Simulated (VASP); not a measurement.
Set up this calculation in VASP 6.6.1, as the native input.

| Quantity | Value |
| --- | --- |
| Task | single point |
| Functional | PBE |
| Potentials or basis | VASP PAW PBE potentials, release 64 (Ga_d, Sb) |
| Cutoff | 520 eV |
| k mesh | 2 × 2 × 2 |
| Occupations | fermi-dirac, width 0.02 eV |
| Spin | no spin polarisation |
| Dipole correction | no |
| Further INCAR settings | LREAL = Auto; ALGO = Normal; EDIFF = 1e-06; NBANDS = 86 |

The structure of GaSb lies in POSCAR:

```
GaSb
1.0
    0.0000000000      6.3495040000      6.3495040000
    6.3495040000      0.0000000000      6.3495040000
    6.3495040000      6.3495040000      0.0000000000
Ga Sb
8 8
Direct
    0.0047358817     -0.0107991900      0.0088499039
   -0.0021485930     -0.0092373357      0.5074227058
   -0.0162731609      0.4981826139      0.0142838716
    0.0039830670      0.5060251163      0.5013529403
    0.4926683250      0.0131091342     -0.0124534924
    0.4969121210      0.0032212752      0.4965268941
    0.4950533144      0.4969432258      0.0063403378
    0.5047535997      0.5075928765      0.4980291374
    0.1220775670      0.1225409103      0.1290121244
    0.1227448632      0.1297893505      0.6214890171
    0.1284256219      0.6237187976      0.1199235405
    0.1238181754      0.6130686743      0.6378882508
    0.6242587610      0.1227134434      0.1258028186
    0.6264528694      0.1223238855      0.6231754480
    0.6153454664      0.6304389288      0.1338139955
    0.6258044723      0.6398044635      0.6110672582
```

One way to write it, as run:

INCAR

```
PREC = Accurate
ENCUT = 520
EDIFF = 1E-6
ISMEAR = -1
SIGMA = 0.02
LREAL = Auto
LASPH = T
NELM = 100
ALGO = Normal
ISIF = 2
LWAVE = F
LCHARG = F
GGA = PE
NBANDS = 86
```

KPOINTS

```
regular mesh
0
Gamma
  2 2 2
```

Potentials or basis: VASP PAW PBE potentials, release 64 (Ga_d, Sb).

Command:

```console
$ cat potpaw_PBE.64/Ga_d/POTCAR potpaw_PBE.64/Sb/POTCAR > POTCAR
$ mpirun -np 1 vasp_std > vasp.out
```

It gave:

```json
{
 "Pressure": "-1.7 GPa",
 "Largest force": "0.817 eV/Å",
 "Band gap on the k mesh": "0.04 eV"
}
```

Caveat: the k points lie up to 0.43 Å⁻¹ apart; the atoms stand as in a frame of molecular dynamics; semilocal functionals underestimate gaps, and a narrow one can read as zero; spin-orbit coupling is left out, which moves the levels of the heavy elements.

It took 28 min on 1 thread of Oxide Virtual Turin-like Processor, on a shared host, peak memory 0.74 GiB.
